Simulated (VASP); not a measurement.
Input of a VASP 6.6.1 run:

File INCAR:

```
SYSTEM = SnO3
ALGO = Normal
EDIFF = 1E-7
ENCUT = 520
GGA = PE
ISIF = 2
ISMEAR = 0
LASPH = .True.
LCHARG = .False.
LREAL = .False.
LWAVE = .False.
NBANDS = 24
NELM = 100
PREC = Accurate
SIGMA = 0.1
```

File KPOINTS:

```
k-points
0
Gamma
  10 10 10
  0 0 0
```

Contents of POSCAR:

```
SnO3
1.0
    3.5492955696      0.0000000000      0.0000000000
    0.0000000000      3.8764907484      0.0000000000
    0.0000000000      0.0000000000      4.0373745795
Sn O
1 3
Direct
    0.0000000000      0.5000000000      0.5000000000
    0.5000000000      0.5000000000      0.8199452364
    0.5000000000      0.5000000000      0.1800547636
    0.0000000000      0.0000000000      0.5000000000
```

Potentials or basis: VASP PAW PBE potentials, release 64 (Sn_d, O).

Launch:

```bash
$ cat potpaw_PBE.64/Sn_d/POTCAR potpaw_PBE.64/O/POTCAR > POTCAR
$ mpirun -np 1 vasp_std > vasp.out
```

What does it give for the band gap on the k mesh?

Zero (bands 16 and 17 overlap by 0.74 eV).

What does it give for the largest force?

0.152 eV/Å.

What does it give for the pressure?

0.5 GPa.

Stress tensor (GPa, compression positive):
```
0.16 0.00 0.00
0.00 0.43 0.00
0.00 0.00 0.79
```

Caveat: semilocal functionals underestimate gaps, and a narrow one can read as zero; spin-orbit coupling is left out, which moves the levels of the heavy elements.

Cost: the PBE single point behind this (4 atoms in its input) needed 1.7 min of wall time on one MPI rank of Intel Xeon 6975P-C (Granite Rapids). The host was shared with other jobs, which can slow a run.
